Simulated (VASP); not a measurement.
GaAs, 2 atoms in the cell. Symmetry: Imm2, No. 44, orthorhombic system. Conventional cell: a = 3.962 Å, b = 4.003 Å, c = 5.684 Å, α = 90.00°, β = 90.00°, γ = 90.00°. Within 3.2 Å of Ga (site symmetry mm2) lie 4 As at 2.44 to 2.45 Å. As (site symmetry mm2) has 4 Ga at 2.44 to 2.45 Å within 3.2 Å.  This cell differs from its parent crystal: strained cell.

| Item | Value |
| --- | --- |
| Program | VASP 6.6.1 |
| Task | single point |
| Functional | PBEsol |
| Potentials or basis | VASP PAW PBE potentials, release 64 (Ga_d, As) |
| Cutoff | 500 eV |
| k mesh | 10 × 10 × 10 |
| Occupations | gaussian, width 0.02 eV |
| Spin | no spin polarisation |
| Dipole correction | no |
| Further INCAR settings | ALGO = Normal; EDIFF = 1e-06; NBANDS = 16 |

Potentials or basis: VASP PAW PBE potentials, release 64 (Ga_d, As).

Launch:

```bash
$ cat potpaw_PBE.64/Ga_d/POTCAR potpaw_PBE.64/As/POTCAR > POTCAR
$ mpirun -np 1 vasp_std > vasp.out
```

Hardware: 1 thread of Intel Xeon 8259CL (shared host).

Task: How long does it take, and how much memory?

Result: Wall time 2.6 min on 1 thread of Intel Xeon 8259CL (shared host), peak memory 0.26 GiB. Counts: scf iterations 12, k points 171.
